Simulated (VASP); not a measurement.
# Al2Co (I4_1/amd) in VASP: relaxation of cell and atoms with PBE

Aim: the relaxation of cell and atoms of Al2Co with PBE.

All numbers are computed with VASP 6.6.1; they aren't measurements. Logs are shortened: lines on timing, memory, paths and dates and some standing lists are left out, and cuts for length are marked.

### Step 1. The cell of the first run

It takes space group I4_1/amd (No. 141, tetragonal). Conventional cell: a = 4.676 Å, b = 4.676 Å, c = 8.446 Å, α = 90.00°, β = 90.00°, γ = 90.00°. Al (site symmetry 2mm) has 3 Co at 2.35 to 2.37 Å and 6 Al at 2.83 to 3.15 Å within 3.2 Å. Within 3.2 Å of Co (site symmetry -4m2) lie 6 Al at 2.35 to 2.37 Å and 4 Co at 3.15 Å.

### Step 2. Relaxation of cell and atoms, PBE

The input, INCAR:

```
SYSTEM = Al2Co
PREC = Accurate ; ENCUT = 600
EDIFF = 1E-7 ; ISMEAR = 0
SIGMA = 0.1 ; LREAL = .False.
LASPH = .True. ; NELM = 100
ALGO = Fast ; ISIF = 3
LWAVE = .False. ; LCHARG = .False.
GGA = PE ; IBRION = 2
NSW = 100 ; EDIFFG = -0.01
```

The input, KPOINTS:

```
regular mesh
0
Gamma
  12 12 12
  0 0 0
```

The input, POSCAR:

```
Al2Co
1.0
   -2.3380987789      2.3380987789      4.2232341814
    2.3380987789     -2.3380987789      4.2232341814
    2.3380987789      2.3380987789     -4.2232341814
Al Co
4 2
Direct
    0.2804705744      0.2804705744      0.0000000000
    0.0304705744      0.5304705744      0.5000000000
    0.4695294256      0.9695294256      0.5000000000
    0.7195294256      0.7195294256      0.0000000000
    0.0000000000      0.0000000000      0.0000000000
    0.7500000000      0.2500000000      0.5000000000
```

Potentials or basis: VASP PAW PBE potentials, release 64 (Al, Co).

Command:

```console
$ cat potpaw_PBE.64/Al/POTCAR potpaw_PBE.64/Co/POTCAR > POTCAR
$ mpirun -np 1 vasp_std > vasp.out
```

OUTCAR:

```text
SYSTEM = Al2Co
   PREC = Accurate
   ENCUT = 600
   EDIFF = 1E-7
   ISMEAR = 0
   LREAL = .False.
   LASPH = .True.
   NELM = 100
   ISIF = 3
   GGA = PE
   IBRION = 2
   NSW = 100
   EDIFFG = -0.01

 ion  position               nearest neighbor table
   1  0.280  0.280  0.000-   6 2.35   6 2.35   5 2.37   3 2.83   3 2.83   2 3.15   2 3.15   2 3.15
                             2 3.15   4 3.35   4 3.35   4 3.35   4 3.35
   2  0.030  0.530  0.500-   5 2.35   5 2.35   6 2.37   4 2.83   4 2.83   1 3.15   1 3.15   1 3.15
                             1 3.15   3 3.35   3 3.35   3 3.35   3 3.35
   3  0.470  0.970  0.500-   5 2.35   5 2.35   6 2.37   1 2.83   1 2.83   4 3.15   4 3.15   4 3.15
                             4 3.15   2 3.35   2 3.35   2 3.35   2 3.35
   4  0.720  0.720  0.000-   6 2.35   6 2.35   5 2.37   2 2.83   2 2.83   3 3.15   3 3.15   3 3.15
                             3 3.15   1 3.35   1 3.35   1 3.35   1 3.35
   5  0.000  0.000  0.000-   2 2.35   3 2.35   2 2.35   3 2.35   1 2.37   4 2.37
   6  0.750  0.250  0.500-   1 2.35   4 2.35   1 2.35   4 2.35   3 2.37   2 2.37

  LATTYP: Found a body centered tetragonal cell.
 ALAT       =     4.6761975578
 C/A-ratio  =     1.8062685031

  Lattice vectors:

 A1 = (  -2.3380987789,   2.3380987789,   4.2232341814)
 A2 = (   2.3380987789,  -2.3380987789,   4.2232341814)
 A3 = (   2.3380987789,   2.3380987789,  -4.2232341814)

Analysis of symmetry for initial positions (statically):
=====================================================================
 Subroutine PRICEL returns:
 Original cell was already a primitive cell.

 Routine SETGRP: Setting up the symmetry group for a
 body centered tetragonal supercell.

 Subroutine GETGRP returns: Found 16 space group operations
 (whereof  8 operations were pure point group operations)
 out of a pool of 16 trial point group operations.

The static configuration has the point symmetry D_2d.
 The point group associated with its full space group is D_4h.

Analysis of symmetry for dynamics (positions and initial velocities):
=====================================================================
 Subroutine PRICEL returns:
 Original cell was already a primitive cell.

 Routine SETGRP: Setting up the symmetry group for a
 body centered tetragonal supercell.

 Subroutine GETGRP returns: Found 16 space group operations
 (whereof  8 operations were pure point group operations)
 out of a pool of 16 trial point group operations.

The dynamic configuration has the point symmetry D_2d.
 The point group associated with its full space group is D_4h.

 Subroutine INISYM returns: Found 16 space group operations
 (whereof  8 operations are pure point group operations),
 and found     1 'primitive' translations

----------------------------------------------------------------------------------------

                                     Primitive cell

  volume of cell :      92.3487

  direct lattice vectors                    reciprocal lattice vectors
    -2.338098779  2.338098779  4.223234181     0.000000000  0.213848963  0.118392677
     2.338098779 -2.338098779  4.223234181     0.213848963  0.000000000  0.118392677
     2.338098779  2.338098779 -4.223234181     0.213848963  0.213848963  0.000000000

  length of vectors
     5.363685184  5.363685184  5.363685184     0.244434460  0.244434460  0.302428104

  position of ions in fractional coordinates (direct lattice)
     0.280470574  0.280470574  0.000000000
     0.030470574  0.530470574  0.500000000
     0.469529426  0.969529426  0.500000000
     0.719529426  0.719529426  0.000000000
     0.000000000  0.000000000  0.000000000
     0.750000000  0.250000000  0.500000000

  ion indices of the primitive-cell ions
   primitive index   ion index
                 1           1
                 2           2
                 3           3
                 4           4
                 5           5
                 6           6

----------------------------------------------------------------------------------------

 KPOINTS: regular mesh

Automatic generation of k-mesh.
 Grid dimensions read from file:
 generate k-points for:   12   12   12

 Generating k-lattice:

  Cartesian coordinates                     Fractional coordinates (reciprocal lattice)
     0.000000000  0.017820747  0.009866056     0.083333333 -0.000000000  0.000000000
     0.017820747  0.000000000  0.009866056    -0.000000000  0.083333333  0.000000000
     0.017820747  0.017820747  0.000000000     0.000000000  0.000000000  0.083333333

  Length of vectors
     0.020369538  0.020369538  0.025202342

  Shift w.r.t. Gamma in fractional coordinates (k-lattice)
     0.000000000  0.000000000  0.000000000

 Subroutine IBZKPT returns following result:
 ===========================================

 Found    163 irreducible k-points:

 Following reciprocal coordinates:
            Coordinates               Weight
  0.000000  0.000000  0.000000      1.000000
  0.083333  0.000000  0.000000      8.000000
  0.166667  0.000000  0.000000      8.000000
  0.250000 -0.000000  0.000000      8.000000
  0.333333 -0.000000  0.000000      8.000000
  0.416667  0.000000  0.000000      8.000000
[... 16 lines left out ...]
  0.500000  0.166667  0.000000     16.000000
 -0.416667  0.166667 -0.000000     16.000000
 [... further k-points ...]
   k-points           NKPTS =    163   k-points in BZ     NKDIM =    163   number of bands    NBANDS=     19
   number of dos      NEDOS =    301   number of ions     NIONS =      6
   total plane-waves  NPLWV = 110592
   dimension x,y,z NGX =    48 NGY =   48 NGZ =   48
   dimension x,y,z NGXF=    96 NGYF=   96 NGZF=   96
   ions per type =               4   2
   NGX,Y,Z   is equivalent  to a cutoff of  14.88, 14.88, 14.88 a.u.
   NGXF,Y,Z  is equivalent  to a cutoff of  29.75, 29.75, 29.75 a.u.
 SYSTEM =  Al2Co
   PREC   = accura    normal or accurate (medium, high low for compatibility)
   ISTART =      0    job   : 0-new  1-cont  2-samecut
   ICHARG =      2    charge: 1-file 2-atom 10-const
   ISPIN  =      1    spin polarized calculation?
   LNONCOLLINEAR =      F non collinear calculations
   LSORBIT =      F    spin-orbit coupling
   LASPH  =      T    aspherical Exc in radial PAW
   ENCUT  =  600.0 eV  44.10 Ry    6.64 a.u.  10.71 10.71 10.71*2*pi/ulx,y,z
   NELM   =    100;   NELMIN=  2; NELMDL= -5     # of ELM steps
   EDIFF  = 0.1E-06   stopping-criterion for ELM
   LREAL  =      F    real-space projection
   EDIFFG = -.1E-01   stopping-criterion for IOM
   NSW    =    100    number of steps for IOM
   IBRION =      2    ionic relax: 0-MD 1-quasi-New 2-CG
   NFREE  =      1    steps in history (QN), initial steepest desc. (CG)
   ISIF   =      3    stress and relaxation
   ISYM   =      2    0-nonsym 1-usesym 2-fastsym
   POTIM  = 0.5000    time-step for ionic-motion
   TEBEG  =    0.0;   TEEND  =   0.0 temperature during run
   PSTRESS=    0.0 pullay stress
   NELECT =      30.0000    total number of electrons
   NUPDOWN=      -1.0000    fix difference up-down
   EMIN   =  10.00;   EMAX   =-10.00  energy-range for DOS
   EFERMI =   0.00;   METHOD = LEGACY
   ISMEAR =     0;   SIGMA  =   0.10  broadening in eV -4-tet -1-fermi 0-gaus
   EFERMI_NEDOS =   21; number of points for ismear=-14 and -15
   IALGO  =     68    algorithm
   IMIX   =      4    mixing-type and parameters
     AMIX     =   0.40;   BMIX     =  1.00
     AMIX_MAG =   1.60;   BMIX_MAG =  1.00
  volume/ion in A,a.u.               =      15.39       103.87
  Fermi-wavevector in a.u.,A,eV,Ry     =   1.125395  2.126688 17.231966  1.266514
  Thomas-Fermi vector in A             =   2.262072
   LORBIT       =      0    0 simple, 1 ext, 2 COOP (PROOUT), +10 PAW based schemes
   GGA     = PE    functional components
   LHFCALC =     F    Hartree Fock is set to
   AEXX    =    0.0000 exact exchange contribution
   IVDW    =     0    specifies the selected vdW correction
   LEPSILON=     F    determine dielectric tensor
   LRPA    =     F    only Hartree local field effects (RPA)
 conjugate gradient relaxation of ions
 non-spin polarized calculation
 RMM-DIIS sequential band-by-band and
 Gauss-broadening in eV      SIGMA  =   0.10
  energy-cutoff  :      600.00
  volume of cell :       92.35
 maximum number of plane-waves:      3109
 NGX is ok and might be reduce to    48

--------------------------------------- Ionic step        1  -------------------------------------------

 number of electron      29.9999999 magnetization

 Free energy of the ion-electron system (eV)
  ---------------------------------------------------
  ext. energy  EPLUGINS =         0.00000000
  ---------------------------------------------------
  free energy    TOTEN  =       -28.62398067 eV

  energy without entropy =      -28.59532096  energy(sigma->0) =      -28.60965082

------------------------ aborting loop because EDIFF is reached ----------------------------------------

  FORCE on cell =-STRESS in cart. coord.  units (eV):
  Direction    XX          YY          ZZ          XY          YZ          ZX
  --------------------------------------------------------------------------------------
  -------------------------------------------------------------------------------------
  Total       -0.0398134     -0.0398134      0.1391480      0.0000000      0.0000000      0.0000000
  in kB       -0.6907312     -0.6907312      2.4141074      0.0000000      0.0000000      0.0000000
  external PRESSURE =       0.3442150 kB  Pullay stress =       0.0000000 kB
[... 101 lines left out ...]
  FREE ENERGIE OF THE ION-ELECTRON SYSTEM (eV)
  ---------------------------------------------------
  free  energy   TOTEN  =       -28.6248237524 eV

  energy  without entropy=      -28.5960293057  energy(sigma->0) =      -28.61042653

[... ionic steps 4 to 7 ...]

--------------------------------------- Ionic step        8  -------------------------------------------

 number of electron      30.0000000 magnetization

------------------------ aborting loop because EDIFF is reached ----------------------------------------
[... 75 lines left out ...]
--------------------------------------- Ionic step       10  -------------------------------------------

 number of electron      30.0000000 magnetization

 Free energy of the ion-electron system (eV)
  ---------------------------------------------------
  ext. energy  EPLUGINS =         0.00000000
  ---------------------------------------------------
  free energy    TOTEN  =       -28.62573555 eV

  energy without entropy =      -28.59700874  energy(sigma->0) =      -28.61137214

 E-fermi :   7.6425     XC(G=0): -10.6638

 val. band max:        7.6421916379   @ k =  -0.2500  -0.2500   0.2500
 cond. band min:       7.6431854933   @ k =  -0.2500   0.5000   0.0833
 fundamental gap:      0.0009938554
 Fermi energy:         7.6424945463

 k-point     1 :       0.0000    0.0000    0.0000
  band No.  band energies     occupation
      1      -2.2953      2.00000
      2       3.9016      2.00000
      3       4.2556      2.00000
      4       4.2813      2.00000
      5       5.0425      2.00000
      6       5.0425      2.00000
[... 505 lines left out ...]
      6       4.6086      2.00000
[... 11 lines left out ...]
     18       9.8254      0.00000
     19      10.0196      0.00000

 [... further k-points ...]

------------------------ aborting loop because EDIFF is reached ----------------------------------------

  FORCE on cell =-STRESS in cart. coord.  units (eV):
  Direction    XX          YY          ZZ          XY          YZ          ZX
  --------------------------------------------------------------------------------------
  -------------------------------------------------------------------------------------
  Total        0.0134716      0.0134716      0.0409228      0.0000000     -0.0000000      0.0000000
  in kB        0.2328618      0.2328618      0.7073658      0.0000000     -0.0000000      0.0000000
  external PRESSURE =       0.3910298 kB  Pullay stress =       0.0000000 kB
[... 21 lines left out ...]
  FREE ENERGIE OF THE ION-ELECTRON SYSTEM (eV)
  ---------------------------------------------------
  free  energy   TOTEN  =       -28.6257355466 eV

  energy  without entropy=      -28.5970087402  energy(sigma->0) =      -28.61137214

 reached required accuracy - stopping structural energy minimisation
```

It took 75 min on 1 thread of Intel Xeon 6975P-C (Granite Rapids), shared host; peak memory 0.57 GiB.

What came out:

```yaml
Free_energy: -28.6257 eV
Relaxed_volume: 15.45 Å³/atom
Relaxed_cell: a = 5.386 Å, b = 5.386 Å, c = 5.386 Å, α = 128.66°, β = 128.66°, γ = 75.56°
Space_group_after_relaxing_to_0.1_Å: I4_1/amd (No. 141)
Energy_gained_by_relaxing: 0.3 meV/atom
Ionic_steps: 10
Pressure_after_relaxing: 0.0 GPa
Band_gap_on_the_k_mesh: zero (bands 15 and 16 overlap by 1.15 eV)
```

Step by step:
```csv
step,energy change (eV),largest force (eV/Å),pressure (GPa),volume (Å³)
1,0.0000,0.0318,0.03,92.35
2,-0.0003,0.0337,-0.13,92.39
3,-0.0008,0.0396,-0.13,92.51
4,-0.0008,0.0515,-0.14,92.74
5,-0.0010,0.0448,-0.14,92.61
6,-0.0012,0.0375,-0.10,92.59
7,-0.0016,0.0160,0.08,92.54
8,-0.0016,0.0071,0.15,92.51
9,-0.0017,0.0040,0.12,92.59
10,-0.0018,0.0002,0.04,92.69
```

Final structure:
```
Al Co
1.0
    -2.33321    2.33321    4.25661
     2.33321   -2.33321    4.25661
     2.33321    2.33321   -4.25661
Al Co
4 2
Direct
  0.27823 0.27823 0.00000
  0.02823 0.52823 0.50000
  0.47177 0.97177 0.50000
  0.72177 0.72177 0.00000
  0.00000 0.00000 0.00000
  0.75000 0.25000 0.50000
```

Caveat: the run has no spin polarisation. Spin polarisation is off, so any magnetic state and its effect on volume and gap are missing.
